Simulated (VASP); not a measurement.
# CsPbBr3 (Pm-3m) in VASP: single point with PBE

Aim: the single point of CsPbBr3 with PBE.

Program: VASP 6.6.1. These are calculated values, not measurements. Logs are shortened: lines on timing, memory, paths and dates and some standing lists are left out, and cuts for length are marked.

## Step 1: The cell of the first run

The structure is cubic, space group Pm-3m (No. 221). Conventional cell: a = 5.856 Å, b = 5.856 Å, c = 5.856 Å, α = 90.00°, β = 90.00°, γ = 90.00°. Br (site symmetry 4/mmm) has 2 Pb at 2.93 Å within 3.9 Å. Pb (site symmetry m-3m) has 6 Br at 2.93 Å within 3.9 Å. Cs (site symmetry m-3m) has 12 Br at 4.14 Å and 8 Pb at 5.07 Å within 5.4 Å.

## Step 2: Single point, PBE

Contents of POSCAR:

```
CsPbBr3
1.0
    5.8558460000      0.0000000000      0.0000000000
    0.0000000000      5.8558460000      0.0000000000
    0.0000000000      0.0000000000      5.8558460000
Br Pb Cs
3 1 1
Direct
    0.0000000000      0.5000000000      0.5000000000
    0.5000000000      0.0000000000      0.5000000000
    0.5000000000      0.5000000000      0.0000000000
    0.5000000000      0.5000000000      0.5000000000
    0.0000000000      0.0000000000      0.0000000000
```

Contents of INCAR.step1:

```
ALGO = Normal
EDIFF = 1E-6
ENCUT = 400
GGA = PE
GGA_COMPAT = F
ISIF = 2
ISMEAR = -1
LASPH = T
LCHARG = T
LORBIT = 11
LREAL = F
LWAVE = F
NBANDS = 30
NEDOS = 2001
NELM = 120
PREC = Accurate
SIGMA = 0.0806
```

Contents of KPOINTS.step1:

```
k-points
0
Gamma
  5 5 5
```

Contents of INCAR.step2:

```
ALGO = Normal
EDIFF = 1E-6
ENCUT = 400
GGA = PE
GGA_COMPAT = F
ICHARG = 11
ISIF = 2
ISMEAR = -5
LASPH = T
LCHARG = F
LORBIT = 10
LREAL = F
LWAVE = F
NEDOS = 2001
NELM = 120
PREC = Accurate
SIGMA = 0.0806
```

Contents of KPOINTS.step2:

```
k-points
0
Gamma
  8 8 8
```

Potentials or basis: VASP PAW PBE potentials, release 64 (Br, Pb_d, Cs_sv).

Run with:

```
cat potpaw_PBE.64/Br/POTCAR potpaw_PBE.64/Pb_d/POTCAR potpaw_PBE.64/Cs_sv/POTCAR > POTCAR
cp INCAR.step1 INCAR
cp KPOINTS.step1 KPOINTS
mpirun -np 1 vasp_std > vasp.out
cp INCAR.step2 INCAR
cp KPOINTS.step2 KPOINTS
mpirun -np 1 vasp_std > vasp.out
```

OUTCAR:

```text
EDIFF = 1E-6
   ENCUT = 400
   GGA = PE
   ICHARG = 11
   ISIF = 2
   ISMEAR = -5
   LASPH = T
   LORBIT = 10
   LREAL = F
   NELM = 120
   PREC = Accurate

 ion  position               nearest neighbor table
   1  0.000  0.500  0.500-   4 2.93   4 2.93
   2  0.500  0.000  0.500-   4 2.93   4 2.93
   3  0.500  0.500  0.000-   4 2.93   4 2.93
   4  0.500  0.500  0.500-   1 2.93   2 2.93   3 2.93   3 2.93   2 2.93   1 2.93
   5  0.000  0.000  0.000-

  LATTYP: Found a simple cubic cell.
 ALAT       =     5.8558460000

  Lattice vectors:

 A1 = (   5.8558460000,   0.0000000000,   0.0000000000)
 A2 = (   0.0000000000,   5.8558460000,   0.0000000000)
 A3 = (   0.0000000000,   0.0000000000,   5.8558460000)

Analysis of symmetry for initial positions (statically):
=====================================================================
 Subroutine PRICEL returns:
 Original cell was already a primitive cell.

 Routine SETGRP: Setting up the symmetry group for a
 simple cubic supercell.

 Subroutine GETGRP returns: Found 48 space group operations
 (whereof 48 operations were pure point group operations)
 out of a pool of 48 trial point group operations.

The static configuration has the point symmetry O_h .

Analysis of symmetry for dynamics (positions and initial velocities):
=====================================================================
 Subroutine PRICEL returns:
 Original cell was already a primitive cell.

 Routine SETGRP: Setting up the symmetry group for a
 simple cubic supercell.

 Subroutine GETGRP returns: Found 48 space group operations
 (whereof 48 operations were pure point group operations)
 out of a pool of 48 trial point group operations.

The dynamic configuration has the point symmetry O_h .

 Subroutine INISYM returns: Found 48 space group operations
 (whereof 48 operations are pure point group operations),
 and found     1 'primitive' translations

----------------------------------------------------------------------------------------

                                     Primitive cell

  volume of cell :     200.8024

  direct lattice vectors                    reciprocal lattice vectors
     5.855846000  0.000000000  0.000000000     0.170769518  0.000000000  0.000000000
     0.000000000  5.855846000  0.000000000     0.000000000  0.170769518  0.000000000
     0.000000000  0.000000000  5.855846000     0.000000000  0.000000000  0.170769518

  length of vectors
     5.855846000  5.855846000  5.855846000     0.170769518  0.170769518  0.170769518

  position of ions in fractional coordinates (direct lattice)
     0.000000000  0.500000000  0.500000000
     0.500000000  0.000000000  0.500000000
     0.500000000  0.500000000  0.000000000
     0.500000000  0.500000000  0.500000000
     0.000000000  0.000000000  0.000000000

  ion indices of the primitive-cell ions
   primitive index   ion index
                 1           1
                 2           2
                 3           3
                 4           4
                 5           5

----------------------------------------------------------------------------------------

 KPOINTS: k-points

Automatic generation of k-mesh.
 Grid dimensions read from file:
 generate k-points for:    8    8    8

 Generating k-lattice:

  Cartesian coordinates                     Fractional coordinates (reciprocal lattice)
     0.021346190  0.000000000  0.000000000     0.125000000  0.000000000  0.000000000
     0.000000000  0.021346190  0.000000000     0.000000000  0.125000000  0.000000000
     0.000000000  0.000000000  0.021346190     0.000000000  0.000000000  0.125000000

  Length of vectors
     0.021346190  0.021346190  0.021346190

  Shift w.r.t. Gamma in fractional coordinates (k-lattice)
     0.000000000  0.000000000  0.000000000

 TETIRR: Found    250 inequivalent tetrahedra from     3072

 Subroutine IBZKPT returns following result:
 ===========================================

 Found     35 irreducible k-points:

 Following reciprocal coordinates:
            Coordinates               Weight
  0.000000  0.000000  0.000000      1.000000
  0.125000  0.000000  0.000000      6.000000
  0.250000  0.000000  0.000000      6.000000
  0.375000  0.000000  0.000000      6.000000
  0.500000  0.000000  0.000000      3.000000
  0.125000  0.125000  0.000000     12.000000
[... 16 lines left out ...]
  0.375000  0.375000  0.125000     24.000000
  0.500000  0.375000  0.125000     24.000000
 [... further k-points ...]
   k-points           NKPTS =     35   k-points in BZ     NKDIM =     35   number of bands    NBANDS=     26
   number of dos      NEDOS =   2001   number of ions     NIONS =      5
   total plane-waves  NPLWV =  64000
   dimension x,y,z NGX =    40 NGY =   40 NGZ =   40
   dimension x,y,z NGXF=    80 NGYF=   80 NGZF=   80
   ions per type =               3   1   1
   NGX,Y,Z   is equivalent  to a cutoff of  11.36, 11.36, 11.36 a.u.
   NGXF,Y,Z  is equivalent  to a cutoff of  22.71, 22.71, 22.71 a.u.
 SYSTEM =  unknown system
   PREC   = accura    normal or accurate (medium, high low for compatibility)
   ISTART =      0    job   : 0-new  1-cont  2-samecut
   ICHARG =     11    charge: 1-file 2-atom 10-const
   ISPIN  =      1    spin polarized calculation?
   LNONCOLLINEAR =      F non collinear calculations
   LSORBIT =      F    spin-orbit coupling
   LASPH  =      T    aspherical Exc in radial PAW
   ENCUT  =  400.0 eV  29.40 Ry    5.42 a.u.   9.55  9.55  9.55*2*pi/ulx,y,z
   NELM   =    120;   NELMIN=  2; NELMDL=  0     # of ELM steps
   EDIFF  = 0.1E-05   stopping-criterion for ELM
   LREAL  =      F    real-space projection
   EDIFFG = 0.1E-04   stopping-criterion for IOM
   NSW    =      0    number of steps for IOM
   IBRION =     -1    ionic relax: 0-MD 1-quasi-New 2-CG
   NFREE  =      0    steps in history (QN), initial steepest desc. (CG)
   ISIF   =      2    stress and relaxation
   ISYM   =      2    0-nonsym 1-usesym 2-fastsym
   POTIM  = 0.5000    time-step for ionic-motion
   TEBEG  =    0.0;   TEEND  =   0.0 temperature during run
   PSTRESS=    0.0 pullay stress
   NELECT =      44.0000    total number of electrons
   NUPDOWN=      -1.0000    fix difference up-down
   EMIN   =  10.00;   EMAX   =-10.00  energy-range for DOS
   EFERMI =   0.00;   METHOD = LEGACY
   ISMEAR =    -5;   SIGMA  =   0.08  broadening in eV -4-tet -1-fermi 0-gaus
   EFERMI_NEDOS =   21; number of points for ismear=-14 and -15
   IALGO  =     38    algorithm
   IMIX   =      4    mixing-type and parameters
     AMIX     =   0.40;   BMIX     =  1.00
     AMIX_MAG =   1.60;   BMIX_MAG =  1.00
  volume/ion in A,a.u.               =      40.16       271.02
  Fermi-wavevector in a.u.,A,eV,Ry     =   0.986967  1.865098 13.253494  0.974104
  Thomas-Fermi vector in A             =   2.118387
   LORBIT       =     10    0 simple, 1 ext, 2 COOP (PROOUT), +10 PAW based schemes
   GGA     = PE    functional components
   LHFCALC =     F    Hartree Fock is set to
   AEXX    =    0.0000 exact exchange contribution
   IVDW    =     0    specifies the selected vdW correction
   LEPSILON=     F    determine dielectric tensor
   LRPA    =     F    only Hartree local field effects (RPA)
 non-spin polarized calculation
 Fermi weights with tetrahedron method with Bloechl corrections
  energy-cutoff  :      400.00
  volume of cell :      200.80
 maximum number of plane-waves:      3743
 NGX is ok and might be reduce to    40

 number of electron      44.0000009 magnetization

 Free energy of the ion-electron system (eV)
  ---------------------------------------------------
  ext. energy  EPLUGINS =         0.00000000
  ---------------------------------------------------
  free energy    TOTEN  =       -15.82404687 eV

  energy without entropy =      -15.82404687  energy(sigma->0) =      -15.82404687

 E-fermi :   1.4121     XC(G=0):  -7.6710

 val. band max:        1.4123145251   @ k =   0.5000   0.5000   0.5000
 cond. band min:       2.9183924739   @ k =   0.5000   0.5000   0.5000
 fundamental gap:      1.5060779488
 Fermi energy:         1.4121072229

 k-point     1 :       0.0000    0.0000    0.0000
  band No.  band energies     occupation
      1     -20.1242      2.00000
      2     -15.5026      2.00000
      3     -15.5026      2.00000
      4     -15.3266      2.00000
      5     -15.3266      2.00000
      6     -15.3266      2.00000
[... 18 lines left out ...]
     25       5.4366      0.00000
     26       6.1963      0.00000

 k-point     2 :       0.1250    0.0000    0.0000
  band No.  band energies     occupation
      1     -20.1241      2.00000
      2     -15.5025      2.00000
      3     -15.4928      2.00000
      4     -15.3267      2.00000
      5     -15.3267      2.00000
      6     -15.3266      2.00000
[... 18 lines left out ...]
     25       5.5596      0.00000
     26       6.2552      0.00000

 k-point     3 :       0.2500    0.0000    0.0000
  band No.  band energies     occupation
      1     -20.1237      2.00000
      2     -15.5025      2.00000
      3     -15.4691      2.00000
      4     -15.3271      2.00000
      5     -15.3271      2.00000
      6     -15.3266      2.00000
[... 572 lines left out ...]
 k-point    23 :       0.3750    0.3750    0.1250
  band No.  band energies     occupation
      1     -20.1223      2.00000
      2     -15.4643      2.00000
      3     -15.4107      2.00000
      4     -15.3284      2.00000
      5     -15.3276      2.00000
      6     -15.3276      2.00000
[... 18 lines left out ...]
     25       5.7585      0.00000
     26       6.3332      0.00000

 k-point    24 :       0.5000    0.3750    0.1250
  band No.  band energies     occupation
      1     -20.1221      2.00000
      2     -15.4623      2.00000
      3     -15.4017      2.00000
      4     -15.3286      2.00000
      5     -15.3278      2.00000
      6     -15.3276      2.00000
[... 18 lines left out ...]
     25       5.7316      0.00000
     26       6.5448      0.00000

 [... further k-points ...]

------------------------ aborting loop because EDIFF is reached ----------------------------------------

  FORCE on cell =-STRESS in cart. coord.  units (eV):
  Direction    XX          YY          ZZ          XY          YZ          ZX
  --------------------------------------------------------------------------------------
  -------------------------------------------------------------------------------------
  Total        2.0218508      2.0218508      2.0218508     -0.0000000     -0.0000000     -0.0000000
  in kB       16.1320937     16.1320937     16.1320937     -0.0000000     -0.0000000     -0.0000000
  external PRESSURE =      16.1320937 kB  Pullay stress =       0.0000000 kB

 VOLUME and BASIS-vectors are now :
 -----------------------------------------------------------------------------
  energy-cutoff  :      400.00
  volume of cell :      200.80
      direct lattice vectors                 reciprocal lattice vectors
     5.855846000  0.000000000  0.000000000     0.170769518  0.000000000  0.000000000
     0.000000000  5.855846000  0.000000000     0.000000000  0.170769518  0.000000000
     0.000000000  0.000000000  5.855846000     0.000000000  0.000000000  0.170769518

 POSITION                                       TOTAL-FORCE (eV/Angst)
 -----------------------------------------------------------------------------------
      0.00000      2.92792      2.92792         0.000000      0.000000      0.000000
      2.92792      0.00000      2.92792         0.000000      0.000000      0.000000
      2.92792      2.92792      0.00000         0.000000      0.000000      0.000000
      2.92792      2.92792      2.92792         0.000000      0.000000      0.000000
      0.00000      0.00000      0.00000         0.000000      0.000000      0.000000
 -----------------------------------------------------------------------------------
    total drift:                                0.000000      0.000000     -0.000000

  FREE ENERGIE OF THE ION-ELECTRON SYSTEM (eV)
  ---------------------------------------------------
  free  energy   TOTEN  =       -15.8240468695 eV

  energy  without entropy=      -15.8240468695  energy(sigma->0) =      -15.82404687

 total charge

# of ion       s       p       d       tot
------------------------------------------
    1        1.612   3.260   0.008   4.880
    2        1.612   3.260   0.008   4.880
    3        1.612   3.260   0.008   4.880
    4        1.502   0.486   9.854  11.841
    5        1.838   4.712   0.012   6.562
--------------------------------------------------
tot          8.175  14.977   9.891  33.042
```

It took 1.8 min on 1 thread of Intel Xeon 8481C, shared host; peak memory 0.3 GiB.

What came out:

| Item | Value |
| --- | --- |
| Valence electrons inside the program's atomic spheres | Br 4.88; Pb 11.84; Cs 6.56 |

Caveat: spin-orbit coupling is left out, which moves the levels of the heavy elements.
